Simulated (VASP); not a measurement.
# Sr (Cmcm) in VASP: relaxation of cell and atoms with PBEsol

Aim: the relaxation of cell and atoms of Sr with PBEsol.

Everything below comes from runs of VASP 6.6.1. Logs are shortened: lines on timing, memory, paths and dates and some standing lists are left out, and cuts for length are marked.

### Step 1. The cell of the first run

Symmetry: Cmcm, No. 63, orthorhombic system. The conventional cell has a = 4.176 Å, b = 7.259 Å, c = 6.907 Å, α = 90.00°, β = 90.00°, γ = 90.00°. Within 5.5 Å of Sr (site symmetry m2m) lie 12 Sr at 4.18 to 4.22 Å.

This isn't the form of Sr at room conditions, which is fcc.

### Step 2. Relaxation of cell and atoms, PBEsol

The input, INCAR:

```
PREC     = Accurate       # precision mode
ENCUT    = 600            # plane-wave cutoff, eV
EDIFF    = 1E-6           # SCF threshold, eV
ISMEAR   = 0              # smearing method
SIGMA    = 0.1            # smearing width, eV
LREAL    = False          # projectors in reciprocal space
LASPH    = True           # aspherical terms in the spheres
NELM     = 100            # most SCF steps
ALGO     = Normal         # electronic algorithm
ISIF     = 3              # what is computed and relaxed
LWAVE    = False          # write WAVECAR
LCHARG   = False          # write CHGCAR
GGA      = PS             # functional
IBRION   = 2              # ionic algorithm
NSW      = 80             # ionic steps
EDIFFG   = -0.01          # ionic threshold
```

The input, KPOINTS:

```
Automatic mesh
0
Gamma
  12 12 6
```

The input, POSCAR:

```
Sr
1.0
    2.0881021048     -3.6292550135      0.0000000000
    2.0881021048      3.6292550135      0.0000000000
    0.0000000000      0.0000000000      6.9065622633
Sr
2
Direct
    0.8343933891      0.1656066109      0.7500000000
    0.1656066109      0.8343933891      0.2500000000
```

Potentials or basis: VASP PAW PBE potentials, release 64 (Sr_sv).

On the command line:

```sh
$ cat potpaw_PBE.64/Sr_sv/POTCAR > POTCAR
$ mpirun -np 1 vasp_std > vasp.out
```

OUTCAR:

```text
PREC = Accurate
   ENCUT = 600
   EDIFF = 1E-6
   ISMEAR = 0
   LREAL = False
   LASPH = True
   NELM = 100
   ISIF = 3
   GGA = PS
   IBRION = 2
   NSW = 80
   EDIFFG = -0.01

 ion  position               nearest neighbor table
   1  0.834  0.166  0.750-   2 4.21   2 4.21   2 4.22   2 4.22   2 4.22   2 4.22
   2  0.166  0.834  0.250-   1 4.21   1 4.21   1 4.22   1 4.22   1 4.22   1 4.22

  LATTYP: Found a base centered orthorhombic cell.
 ALAT       =     4.1762042096
 B/A-ratio  =     1.7380639602
 C/A-ratio  =     1.6537894022

  Lattice vectors:

 A1 = (   2.0881021048,  -3.6292550135,   0.0000000000)
 A2 = (   2.0881021048,   3.6292550135,   0.0000000000)
 A3 = (   0.0000000000,   0.0000000000,   6.9065622633)

Analysis of symmetry for initial positions (statically):
=====================================================================
 Subroutine PRICEL returns:
 Original cell was already a primitive cell.

 Routine SETGRP: Setting up the symmetry group for a
 base centered orthorhombic supercell.

 Subroutine GETGRP returns: Found  8 space group operations
 (whereof  4 operations were pure point group operations)
 out of a pool of  8 trial point group operations.

The static configuration has the point symmetry C_2h.
 The point group associated with its full space group is D_2h.

Analysis of symmetry for dynamics (positions and initial velocities):
=====================================================================
 Subroutine PRICEL returns:
 Original cell was already a primitive cell.

 Routine SETGRP: Setting up the symmetry group for a
 base centered orthorhombic supercell.

 Subroutine GETGRP returns: Found  8 space group operations
 (whereof  4 operations were pure point group operations)
 out of a pool of  8 trial point group operations.

The dynamic configuration has the point symmetry C_2h.
 The point group associated with its full space group is D_2h.

 Subroutine INISYM returns: Found  8 space group operations
 (whereof  4 operations are pure point group operations),
 and found     1 'primitive' translations

----------------------------------------------------------------------------------------

                                     Primitive cell

  volume of cell :     104.6794

  direct lattice vectors                    reciprocal lattice vectors
     2.088102105 -3.629255013  0.000000000     0.239451892 -0.137769321  0.000000000
     2.088102105  3.629255013  0.000000000     0.239451892  0.137769321  0.000000000
     0.000000000  0.000000000  6.906562263     0.000000000  0.000000000  0.144789833

  length of vectors
     4.187082797  4.187082797  6.906562263     0.276256393  0.276256393  0.144789833

  position of ions in fractional coordinates (direct lattice)
     0.834393389  0.165606611  0.750000000
     0.165606611  0.834393389  0.250000000

  ion indices of the primitive-cell ions
   primitive index   ion index
                 1           1
                 2           2

----------------------------------------------------------------------------------------

 KPOINTS: Automatic mesh

Automatic generation of k-mesh.
 Grid dimensions read from file:
 generate k-points for:   12   12    6

 Generating k-lattice:

  Cartesian coordinates                     Fractional coordinates (reciprocal lattice)
     0.019954324 -0.011480777  0.000000000     0.083333333  0.000000000  0.000000000
     0.019954324  0.011480777  0.000000000     0.000000000  0.083333333  0.000000000
     0.000000000  0.000000000  0.024131639     0.000000000  0.000000000  0.166666667

  Length of vectors
     0.023021366  0.023021366  0.024131639

  Shift w.r.t. Gamma in fractional coordinates (k-lattice)
     0.000000000  0.000000000  0.000000000

 Subroutine IBZKPT returns following result:
 ===========================================

 Found    172 irreducible k-points:

 Following reciprocal coordinates:
            Coordinates               Weight
  0.000000  0.000000  0.000000      1.000000
  0.083333 -0.000000  0.000000      4.000000
  0.166667 -0.000000  0.000000      4.000000
  0.250000  0.000000  0.000000      4.000000
  0.333333  0.000000  0.000000      4.000000
  0.416667 -0.000000  0.000000      4.000000
[... 16 lines left out ...]
  0.500000  0.166667  0.000000      4.000000
 -0.416667  0.166667  0.000000      4.000000
 [... further k-points ...]
   k-points           NKPTS =    172   k-points in BZ     NKDIM =    172   number of bands    NBANDS=     14
   number of dos      NEDOS =    301   number of ions     NIONS =      2
   total plane-waves  NPLWV =  72576
   dimension x,y,z NGX =    36 NGY =   36 NGZ =   56
   dimension x,y,z NGXF=    72 NGYF=   72 NGZF=  112
   ions per type =               2
   NGX,Y,Z   is equivalent  to a cutoff of  14.29, 14.29, 13.48 a.u.
   NGXF,Y,Z  is equivalent  to a cutoff of  28.59, 28.59, 26.96 a.u.
 SYSTEM =  unknown system
   PREC   = accura    normal or accurate (medium, high low for compatibility)
   ISTART =      0    job   : 0-new  1-cont  2-samecut
   ICHARG =      2    charge: 1-file 2-atom 10-const
   ISPIN  =      1    spin polarized calculation?
   LNONCOLLINEAR =      F non collinear calculations
   LSORBIT =      F    spin-orbit coupling
   LASPH  =      T    aspherical Exc in radial PAW
   ENCUT  =  600.0 eV  44.10 Ry    6.64 a.u.   8.36  8.36 13.79*2*pi/ulx,y,z
   NELM   =    100;   NELMIN=  2; NELMDL= -5     # of ELM steps
   EDIFF  = 0.1E-05   stopping-criterion for ELM
   LREAL  =      F    real-space projection
   EDIFFG = -.1E-01   stopping-criterion for IOM
   NSW    =     80    number of steps for IOM
   IBRION =      2    ionic relax: 0-MD 1-quasi-New 2-CG
   NFREE  =      1    steps in history (QN), initial steepest desc. (CG)
   ISIF   =      3    stress and relaxation
   ISYM   =      2    0-nonsym 1-usesym 2-fastsym
   POTIM  = 0.5000    time-step for ionic-motion
   TEBEG  =    0.0;   TEEND  =   0.0 temperature during run
   PSTRESS=    0.0 pullay stress
   NELECT =      20.0000    total number of electrons
   NUPDOWN=      -1.0000    fix difference up-down
   EMIN   =  10.00;   EMAX   =-10.00  energy-range for DOS
   EFERMI =   0.00;   METHOD = LEGACY
   ISMEAR =     0;   SIGMA  =   0.10  broadening in eV -4-tet -1-fermi 0-gaus
   EFERMI_NEDOS =   21; number of points for ismear=-14 and -15
   IALGO  =     38    algorithm
   IMIX   =      4    mixing-type and parameters
     AMIX     =   0.40;   BMIX     =  1.00
     AMIX_MAG =   1.60;   BMIX_MAG =  1.00
  volume/ion in A,a.u.               =      52.34       353.21
  Fermi-wavevector in a.u.,A,eV,Ry     =   0.942897  1.781818 12.096335  0.889056
  Thomas-Fermi vector in A             =   2.070552
   LORBIT       =      0    0 simple, 1 ext, 2 COOP (PROOUT), +10 PAW based schemes
   GGA     = PS    functional components
   LHFCALC =     F    Hartree Fock is set to
   AEXX    =    0.0000 exact exchange contribution
   IVDW    =     0    specifies the selected vdW correction
   LEPSILON=     F    determine dielectric tensor
   LRPA    =     F    only Hartree local field effects (RPA)
 conjugate gradient relaxation of ions
 non-spin polarized calculation
 Gauss-broadening in eV      SIGMA  =   0.10
  energy-cutoff  :      600.00
  volume of cell :      104.68
 maximum number of plane-waves:      3532
 NGX is ok and might be reduce to    36
   NGX = 17   NGY = 17   NGZ = 27

--------------------------------------- Ionic step        1  -------------------------------------------

 number of electron      20.0000000 magnetization

 Free energy of the ion-electron system (eV)
  ---------------------------------------------------
  ext. energy  EPLUGINS =         0.00000000
  ---------------------------------------------------
  free energy    TOTEN  =        -3.67523986 eV

  energy without entropy =       -3.66177983  energy(sigma->0) =       -3.66850985

------------------------ aborting loop because EDIFF is reached ----------------------------------------

  FORCE on cell =-STRESS in cart. coord.  units (eV):
  Direction    XX          YY          ZZ          XY          YZ          ZX
  --------------------------------------------------------------------------------------
  -------------------------------------------------------------------------------------
  Total        0.0602054      0.0421100     -0.0511837      0.0000000      0.0000000      0.0000000
  in kB        0.9214772      0.6445181     -0.7833961      0.0000000      0.0000000      0.0000000
  external PRESSURE =       0.2608664 kB  Pullay stress =       0.0000000 kB
[... 57 lines left out ...]
  energy  without entropy=       -3.6620488991  energy(sigma->0) =       -3.66871458

--------------------------------------- Ionic step        3  -------------------------------------------

 number of electron      20.0000000 magnetization

 Free energy of the ion-electron system (eV)
  ---------------------------------------------------
  ext. energy  EPLUGINS =         0.00000000
  ---------------------------------------------------
  free energy    TOTEN  =        -3.67548421 eV

  energy without entropy =       -3.66242689  energy(sigma->0) =       -3.66895555

 E-fermi :   1.6743     XC(G=0):  -7.5748

 val. band max:        1.6742860732   @ k =   0.4167  -0.0000   0.0000
 cond. band min:       1.6761107235   @ k =   0.3333   0.3333   0.3333
 fundamental gap:      0.0018246503
 Fermi energy:         1.6743309921

 k-point     1 :       0.0000    0.0000    0.0000
  band No.  band energies     occupation
      1     -34.7900      2.00000
      2     -34.7727      2.00000
      3     -16.9139      2.00000
      4     -16.7156      2.00000
      5     -16.7137      2.00000
      6     -16.6836      2.00000
      7     -16.6832      2.00000
      8     -16.6818      2.00000
      9      -2.0795      2.00000
     10       0.4717      2.00000
     11       1.7722      0.16642
     12       3.9803      0.00000
     13       3.9822      0.00000
     14       4.0116      0.00000
[... 375 lines left out ...]
 k-point    24 :      -0.4167    0.1667    0.0000
  band No.  band energies     occupation
      1     -34.7757      2.00000
      2     -34.7670      2.00000
      3     -16.8452      2.00000
      4     -16.8347      2.00000
      5     -16.8297      2.00000
      6     -16.7667      2.00000
      7     -16.7314      2.00000
      8     -16.7194      2.00000
      9      -0.3240      2.00000
     10       1.7176      0.54034
     11       1.8688      0.00597
     12       2.1067      0.00000
     13       3.1971      0.00000
     14       3.3870      0.00000

 [... further k-points ...]

------------------------ aborting loop because EDIFF is reached ----------------------------------------

  FORCE on cell =-STRESS in cart. coord.  units (eV):
  Direction    XX          YY          ZZ          XY          YZ          ZX
  --------------------------------------------------------------------------------------
  -------------------------------------------------------------------------------------
  Total       -0.0124693     -0.0128078     -0.0097615      0.0000000     -0.0000000      0.0000000
  in kB       -0.1901415     -0.1953032     -0.1488498      0.0000000     -0.0000000      0.0000000
  external PRESSURE =      -0.1780982 kB  Pullay stress =       0.0000000 kB
[... 17 lines left out ...]
  FREE ENERGIE OF THE ION-ELECTRON SYSTEM (eV)
  ---------------------------------------------------
  free  energy   TOTEN  =        -3.6754842051 eV

  energy  without entropy=       -3.6624268910  energy(sigma->0) =       -3.66895555

 reached required accuracy - stopping structural energy minimisation
```

It took 3.2 min on 1 thread of Intel Xeon 6975P-C (Granite Rapids), shared host; peak memory 0.47 GiB.

What came out:

```yaml
Free_energy: -3.6755 eV
Relaxed_volume: 52.53 Å³/atom
Relaxed_cell: a = 4.201 Å, b = 4.201 Å, c = 6.881 Å, α = 90.00°, β = 90.00°, γ = 120.11°
Space_group_after_relaxing_to_0.1_Å: P6_3/mmc (No. 194)
Energy_gained_by_relaxing: 0.1 meV/atom
Ionic_steps: 3
Pressure_after_relaxing: 0.0 GPa
Band_gap_on_the_k_mesh: zero (bands 10 and 11 overlap by 0.24 eV)
```

Forces in eV/Å, atoms in the order of the input:
```
Sr   0.000  0.002  0.000
Sr   0.000 -0.002  0.000
```

Step by step:
```csv
step,energy change (eV),largest force (eV/Å),pressure (GPa),volume (Å³)
1,0.0000,0.0011,0.03,104.68
2,-0.0001,0.0015,0.01,104.81
3,-0.0002,0.0023,-0.02,105.07
```

Final structure:
```yaml
crystal:
  lattice:
    - [2.09730, -3.64044, 0.00000]
    - [2.09730, 3.64044, 0.00000]
    - [0.00000, 0.00000, 6.88069]
  atoms:
    - { symbol: Sr, position: [0.83437, 0.16563, 0.75000] }
    - { symbol: Sr, position: [0.16563, 0.83437, 0.25000] }
```

Caveat: the PAW data sets were made with another functional, which shifts forces and pressure a little.
